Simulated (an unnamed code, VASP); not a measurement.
**One calculation of Sc, two programs**

```
CELL_PARAMETERS angstrom
0.00000 2.50355 2.50355
2.50355 0.00000 2.50355
2.50355 2.50355 0.00000
ATOMIC_POSITIONS crystal
Sc 0.87500 0.87500 0.87500
Sc 0.12500 0.12500 0.12500
```

Change from the starting cell: volume scaled by 0.45, LAPW.

Alike in both runs: task single point; functional PBE; k mesh 12 × 12 × 12; occupations fermi-dirac, width 0.08 eV; no spin polarisation.

|  | VASP | unnamed code |
| --- | --- | --- |
| version | VASP 6.6.1 | unnamed code |
| potentials or method | VASP PAW PBE potentials, release 64 (Sc_sv), cutoff 520 eV | all-electron LAPW, scalar-relativistic |

The unnamed code gave:

* pressure (GPa): 28.8

Problem. Which values does VASP return?

Solution. Pressure (GPa): 31.1.

Both programs put the cell under a high pressure, so it lies far from rest at this level. The unnamed code ran all-electron here, and VASP with PAW potentials.

Time and hardware:

- unnamed code: 11 s of wall time on 1 thread of an Intel Xeon 6975P-C (Granite Rapids), started by `dft run input.yaml --threads 1 --pin off --max-ram 2048MiB --backend cpu --events-out ev --progress --plain --runs-dir out`.

Each time is that of a single run on a shared host, so it is rough. A run may also have computed things that aren't shown. The unnamed code was a development build.
